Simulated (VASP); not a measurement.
# LaP (I4/mmm) in VASP: a series of runs, part 2 of 2

VASP 6.6.1. The steps go on from the part before.

**3. Electric field gradients, LDA (equal xx and yy strain of +2 %)**

INCAR reads:

```
PREC = Accurate
ENCUT = 400
EDIFF = 1E-8
ISMEAR = -1
SIGMA = 0.03
LREAL = False
LASPH = True
NELM = 200
ALGO = Normal
ISIF = 2
LWAVE = False
LCHARG = False
GGA = CA
LEFG = True
NBANDS = 15
GGA_COMPAT = False
LMAXMIX = 6
```

KPOINTS reads:

```
regular mesh
0
Gamma
  10 10 10
```

POSCAR reads:

```
LaP
1.0
    0.0000000000      3.0727500000      3.0125000000
    3.0727500000      0.0000000000      3.0125000000
    3.0727500000      3.0727500000      0.0000000000
La P
1 1
Direct
    0.0000000000      0.0000000000      0.0000000000
    0.5000000000      0.5000000000      0.5000000000
```

Potentials or basis: VASP PAW LDA potentials, release 64 (La, P).

Run with:

```console
> cat potpaw_LDA.64/La/POTCAR potpaw_LDA.64/P/POTCAR > POTCAR
> mpirun -np 1 vasp_std > vasp.out
```

OUTCAR:

```text
PREC = Accurate
   ENCUT = 400
   EDIFF = 1E-8
   ISMEAR = -1
   LREAL = False
   LASPH = True
   NELM = 200
   ISIF = 2
   GGA = CA

 ion  position               nearest neighbor table
   1  0.000  0.000  0.000-   2 3.01   2 3.01   2 3.07   2 3.07   2 3.07   2 3.07
   2  0.500  0.500  0.500-   1 3.01   1 3.01   1 3.07   1 3.07   1 3.07   1 3.07

  LATTYP: Found a body centered tetragonal cell.
 ALAT       =     4.3455247238
 C/A-ratio  =     1.3864838847

  Lattice vectors:

 A1 = (   0.0000000000,  -3.0727500000,  -3.0125000000)
 A2 = (   0.0000000000,   3.0727500000,  -3.0125000000)
 A3 = (   3.0727500000,   0.0000000000,   3.0125000000)

Analysis of symmetry for initial positions (statically):
=====================================================================
 Subroutine PRICEL returns:
 Original cell was already a primitive cell.

 Routine SETGRP: Setting up the symmetry group for a
 body centered tetragonal supercell.

 Subroutine GETGRP returns: Found 16 space group operations
 (whereof 16 operations were pure point group operations)
 out of a pool of 16 trial point group operations.

The static configuration has the point symmetry D_4h.

Analysis of symmetry for dynamics (positions and initial velocities):
=====================================================================
 Subroutine PRICEL returns:
 Original cell was already a primitive cell.

 Routine SETGRP: Setting up the symmetry group for a
 body centered tetragonal supercell.

 Subroutine GETGRP returns: Found 16 space group operations
 (whereof 16 operations were pure point group operations)
 out of a pool of 16 trial point group operations.

[... 577 lines left out ...]
      8       5.5044      2.00000
      9       6.4821      0.00000
     10       8.5156      0.00000
     11       8.5419      0.00000
     12       8.5972      0.00000
     13       8.6013      0.00000
     14       8.7148      0.00000
     15       8.9311      0.00000

 [... further k-points ...]

------------------------ aborting loop because EDIFF is reached ----------------------------------------

  FORCE on cell =-STRESS in cart. coord.  units (eV):
  Direction    XX          YY          ZZ          XY          YZ          ZX
  --------------------------------------------------------------------------------------
  -------------------------------------------------------------------------------------
  Total       -2.2796779     -2.2796779     -1.4852063      0.0000000      0.0000000     -0.0000000
  in kB      -64.2055486    -64.2055486    -41.8298078      0.0000000      0.0000000     -0.0000000
  external PRESSURE =     -56.7469683 kB  Pullay stress =       0.0000000 kB

 VOLUME and BASIS-vectors are now :
 -----------------------------------------------------------------------------
  energy-cutoff  :      400.00
  volume of cell :       56.89
      direct lattice vectors                 reciprocal lattice vectors
     0.000000000  3.072750000  3.012500000    -0.162720690  0.162720690  0.165975104
     3.072750000  0.000000000  3.012500000     0.162720690 -0.162720690  0.165975104
     3.072750000  3.072750000  0.000000000     0.162720690  0.162720690 -0.165975104

 POSITION                                       TOTAL-FORCE (eV/Angst)
 -----------------------------------------------------------------------------------
      0.00000      0.00000      0.00000         0.000000      0.000000      0.000000
      3.07275      3.07275      3.01250        -0.000000     -0.000000     -0.000000
 -----------------------------------------------------------------------------------
    total drift:                                0.000000      0.000000      0.000000

  FREE ENERGIE OF THE ION-ELECTRON SYSTEM (eV)
  ---------------------------------------------------
  free  energy   TOTEN  =       -14.6161855432 eV

  energy  without entropy=      -14.6155607583  energy(sigma->0) =      -14.61587315

 Electric field gradients (V/A^2)
---------------------------------------------------------------------
 ion       V_xx      V_yy      V_zz      V_xy      V_xz      V_yz
---------------------------------------------------------------------
   1      15.114    15.114   -30.228    -0.000    -0.000    -0.000
   2       3.613     3.613    -7.227    -0.000    -0.001    -0.001
---------------------------------------------------------------------

 Electric field gradients after diagonalization (V/A^2)
 (convention: |V_zz| > |V_xx| > |V_yy|)
----------------------------------------------------------------------
 ion       V_xx      V_yy      V_zz     asymmetry (V_yy - V_xx)/ V_zz
----------------------------------------------------------------------
   1      15.114    15.114   -30.228       0.000
   2       3.614     3.613    -7.227       0.000
----------------------------------------------------------------------

           NMR quadrupolar parameters

 Cq : quadrupolar parameter    Cq=e*Q*V_zz/h
 eta: asymmetry parameters     (V_yy - V_xx)/ V_zz
 Q  : nuclear electric quadrupole moment in mb (millibarn)
----------------------------------------------------------------------
 ion       Cq(MHz)       eta       Q (mb)
----------------------------------------------------------------------
   1      -0.073       0.000       1.000
   2      -0.017       0.000       1.000
----------------------------------------------------------------------
```

It took 54 s on 1 thread of Intel Xeon 8481C, shared host; peak memory 0.2 GiB.

Results:

- Free energy: -14.6162 eV
- Pressure: -5.7 GPa
- Band gap on the k mesh: zero (bands 8 and 9 overlap by 0.20 eV)
- Largest electric field gradient by atom: La -30.2; P -7.2 V/Å²

Stress tensor (GPa, compression positive):
```
-6.42  0.00  0.00
 0.00 -6.42  0.00
 0.00  0.00 -4.18
```

Electric field gradients, principal values (V/Å²):
| atom | least | middle | greatest (by size) |
| --- | --- | --- | --- |
| 1 La | 15.114 | 15.114 | -30.228 |
| 2 P | 3.613 | 3.614 | -7.227 |

Caveat: the cell differs from its parent crystal (equal xx and yy strain of +2 %); the cell stands under tension; semilocal functionals underestimate gaps, and a narrow one can read as zero; without QUAD_EFG the Cq values of the log hold for a quadrupole moment of 1 mb, not for the nuclei; spin-orbit coupling is left out, which moves the levels of the heavy elements.

**4. Electric field gradients, LDA (zz strain of +2 %)**

INCAR reads:

```
PREC     = Accurate       # precision mode
ENCUT    = 400            # plane-wave cutoff, eV
EDIFF    = 1E-8           # SCF threshold, eV
ISMEAR   = -1             # smearing method
SIGMA    = 0.03           # smearing width, eV
LREAL    = F              # projectors in reciprocal space
LASPH    = T              # aspherical terms in the spheres
NELM     = 200            # most SCF steps
ALGO     = Normal         # electronic algorithm
ISIF     = 2              # what is computed and relaxed
LWAVE    = F              # write WAVECAR
LCHARG   = F              # write CHGCAR
LEFG     = T            
NBANDS   = 15             # bands
GGA_COMPAT= F            
LMAXMIX  = 6              # l up to which the mixer works
```

KPOINTS reads:

```
Automatic mesh
0
Gamma
  10 10 10
```

POSCAR reads:

```
LaP
1.0
    0.0000000000      3.0125000000      3.0727500000
    3.0125000000      0.0000000000      3.0727500000
    3.0125000000      3.0125000000      0.0000000000
La P
1 1
Direct
    0.0000000000      0.0000000000      0.0000000000
    0.5000000000      0.5000000000      0.5000000000
```

Potentials or basis: VASP PAW LDA potentials, release 64 (La, P).

Run with:

```console
> cat potpaw_LDA.64/La/POTCAR potpaw_LDA.64/P/POTCAR > POTCAR
> mpirun -np 1 vasp_std > vasp.out
```

OUTCAR:

```text
PREC = Accurate
   ENCUT = 400
   EDIFF = 1E-8
   ISMEAR = -1
   LREAL = F
   LASPH = T
   NELM = 200
   ISIF = 2

 ion  position               nearest neighbor table
   1  0.000  0.000  0.000-   2 3.01   2 3.01   2 3.01   2 3.01   2 3.07   2 3.07
   2  0.500  0.500  0.500-   1 3.01   1 3.01   1 3.01   1 3.01   1 3.07   1 3.07

  LATTYP: Found a body centered tetragonal cell.
 ALAT       =     4.2603183566
 C/A-ratio  =     1.4424978336

  Lattice vectors:

 A1 = (  -3.0125000000,   0.0000000000,   3.0727500000)
 A2 = (   3.0125000000,   0.0000000000,   3.0727500000)
 A3 = (   0.0000000000,   3.0125000000,  -3.0727500000)

Analysis of symmetry for initial positions (statically):
=====================================================================
 Subroutine PRICEL returns:
 Original cell was already a primitive cell.

 Routine SETGRP: Setting up the symmetry group for a
 body centered tetragonal supercell.

 Subroutine GETGRP returns: Found 16 space group operations
[... 619 lines left out ...]
      direct lattice vectors                 reciprocal lattice vectors
     0.000000000  3.012500000  3.072750000    -0.165975104  0.165975104  0.162720690
     3.012500000  0.000000000  3.072750000     0.165975104 -0.165975104  0.162720690
     3.012500000  3.012500000  0.000000000     0.165975104  0.165975104 -0.162720690

 POSITION                                       TOTAL-FORCE (eV/Angst)
 -----------------------------------------------------------------------------------
      0.00000      0.00000      0.00000        -0.000000     -0.000000      0.000000
      3.01250      3.01250      3.07275         0.000000      0.000000     -0.000000
 -----------------------------------------------------------------------------------
    total drift:                                0.000000      0.000000      0.000000

  FREE ENERGIE OF THE ION-ELECTRON SYSTEM (eV)
  ---------------------------------------------------
  free  energy   TOTEN  =       -14.6517454607 eV

  energy  without entropy=      -14.6510043371  energy(sigma->0) =      -14.65137490

 Electric field gradients (V/A^2)
---------------------------------------------------------------------
 ion       V_xx      V_yy      V_zz      V_xy      V_xz      V_yz
---------------------------------------------------------------------
   1     -15.098   -15.098    30.196    -0.000    -0.000    -0.000
   2      -3.547    -3.547     7.094    -0.001    -0.000    -0.000
---------------------------------------------------------------------

 Electric field gradients after diagonalization (V/A^2)
 (convention: |V_zz| > |V_xx| > |V_yy|)
----------------------------------------------------------------------
 ion       V_xx      V_yy      V_zz     asymmetry (V_yy - V_xx)/ V_zz
----------------------------------------------------------------------
   1     -15.098   -15.098    30.196       0.000
   2      -3.548    -3.546     7.094       0.000
----------------------------------------------------------------------

           NMR quadrupolar parameters

 Cq : quadrupolar parameter    Cq=e*Q*V_zz/h
 eta: asymmetry parameters     (V_yy - V_xx)/ V_zz
 Q  : nuclear electric quadrupole moment in mb (millibarn)
----------------------------------------------------------------------
 ion       Cq(MHz)       eta       Q (mb)
----------------------------------------------------------------------
   1       0.073       0.000       1.000
   2       0.017       0.000       1.000
----------------------------------------------------------------------
```

It took 37 s on 1 thread of Intel Xeon 8481C, shared host; peak memory 0.2 GiB.

Results:

```
Free energy                             : -14.6517 eV
Pressure                                : -4.5 GPa
Band gap on the k mesh                  : zero (bands 8 and 9 overlap by 0.21 eV)
Largest electric field gradient by atom : La +30.2; P +7.1 V/Å²
```

Levels at points of the mesh, in eV from the Fermi level:
| k point | band 4 | band 5 | band 6 | band 7 | band 8 | band 9 | band 10 | band 11 | band 12 | band 13 |
| --- | --- | --- | --- | --- | --- | --- | --- | --- | --- | --- |
| (0.00, 0.00, 0.00) | -15.26 | -9.08 | 0.05 | 0.11 | 0.11 | 1.62 | 1.78 | 1.78 | 2.43 | 2.52 |
| (0.50, 0.00, 0.00) | -15.30 | -7.65 | -3.02 | -1.62 | -1.62 | 2.31 | 2.56 | 2.56 | 2.81 | 2.83 |
| (0.50, 0.50, 0.00) | -15.44 | -8.70 | -0.99 | -0.11 | -0.09 | -0.09 | 2.70 | 2.74 | 2.78 | 2.78 |
| (0.50, 0.00, 0.50) | -15.44 | -8.70 | -0.85 | -0.18 | -0.11 | -0.09 | 2.68 | 2.72 | 2.79 | 2.80 |

Electric field gradients, principal values (V/Å²):
| atom | least | middle | greatest (by size) |
| --- | --- | --- | --- |
| 1 La | -15.098 | -15.098 | 30.196 |
| 2 P | -3.546 | -3.548 | 7.094 |

Caveat: the cell differs from its parent crystal (zz strain of +2 %); the cell stands under tension; semilocal functionals underestimate gaps, and a narrow one can read as zero; without QUAD_EFG the Cq values of the log hold for a quadrupole moment of 1 mb, not for the nuclei; spin-orbit coupling is left out, which moves the levels of the heavy elements.

**5. Summary**

| cell | gap on the mesh (eV) | pressure (GPa) |
| --- | --- | --- |
| a = 4.218, b = 4.218, c = 4.175 Å, angles 60.3, 60.3, 59.3°, 2 atoms | none | -0.2 |
| a = 4.303, b = 4.303, c = 4.346 Å, angles 59.7, 59.7, 60.7°, 2 atoms | none | -5.7 |
| a = 4.303, b = 4.303, c = 4.260 Å, angles 60.3, 60.3, 59.3°, 2 atoms | none | -4.5 |

Alike in all rows: task electric field gradients; level LDA; potentials or basis VASP PAW LDA potentials, release 64 (La, P); no spin polarisation; k mesh 10 × 10 × 10; cutoff (eV) 400; smearing fermi-dirac 0.03 eV.

Caveats: semilocal functionals underestimate gaps, and a narrow one can read as zero; spin-orbit coupling is left out, which moves the levels of the heavy elements; the cell stands under tension (at least some runs).

Absolute energies hang on the potentials; compare differences alone.
